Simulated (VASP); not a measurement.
Input of a VASP 6.6.1 run:

INCAR

```
SYSTEM = AlPt
PREC     = Accurate       ! precision mode
ENCUT    = 520            ! plane-wave cutoff, eV
EDIFF    = 1E-6           ! SCF threshold, eV
ISMEAR   = -1             ! smearing method
SIGMA    = 0.05           ! smearing width, eV
LREAL    = .FALSE.        ! projectors in reciprocal space
LASPH    = .TRUE.         ! aspherical terms in the spheres
NELM     = 60             ! most SCF steps
ALGO     = Fast           ! electronic algorithm
ISIF     = 2              ! what is computed and relaxed
LWAVE    = .FALSE.        ! write WAVECAR
LCHARG   = .FALSE.        ! write CHGCAR
GGA      = PS             ! functional
NBANDS   = 36             ! bands
```

File KPOINTS:

```
Automatic mesh
0
G
  6 6 6
  0 0 0
```

The input POSCAR:

```
AlPt
1.0
    4.8789320700      0.0000000000      0.0000000000
    0.0000000000      4.8789320700      0.0000000000
    0.0000000000      0.0000000000      4.8789320700
Pt Al
4 4
Direct
    0.8384870000      0.6608130000      0.3455810000
    0.6477230000      0.3436260000      0.8376950000
    0.3490060000      0.8486710000      0.6488950000
    0.1561840000      0.1442420000      0.1532140000
    0.1528630000      0.3505070000      0.6538450000
    0.3398480000      0.6564370000      0.1637150000
    0.6518380000      0.1571290000      0.3416860000
    0.8496970000      0.8452520000      0.8408860000
```

Potentials or basis: VASP PAW PBE potentials, release 64 (Pt, Al).

The run is started by

```bash
$ cat potpaw_PBE.64/Pt/POTCAR potpaw_PBE.64/Al/POTCAR > POTCAR
$ mpirun -np 1 vasp_std > vasp.out
```

Problem. Estimate the pressure.

Solution. -1.0 GPa.

Problem. Estimate the band gap on the k mesh.

Solution. Zero (bands 26 and 27 overlap by 1.19 eV).

Problem. What does it give for the largest force?

Solution. 0.676 eV/Å.

Stress tensor (GPa, compression positive):
```
-0.85 -0.24  0.46
-0.24 -1.13  0.36
 0.46  0.36 -1.05
```

Caveat: the cell differs from its parent crystal (atoms moved at random); the PAW data sets were made with another functional, which shifts forces and pressure a little; spin-orbit coupling is left out, which moves the levels of the heavy elements.

Timing: the PBEsol single point behind this (8 atoms in its input) needed 2.6 min of wall time on one MPI rank of Intel Xeon 6975P-C (Granite Rapids). The host was shared, so the time is rough.
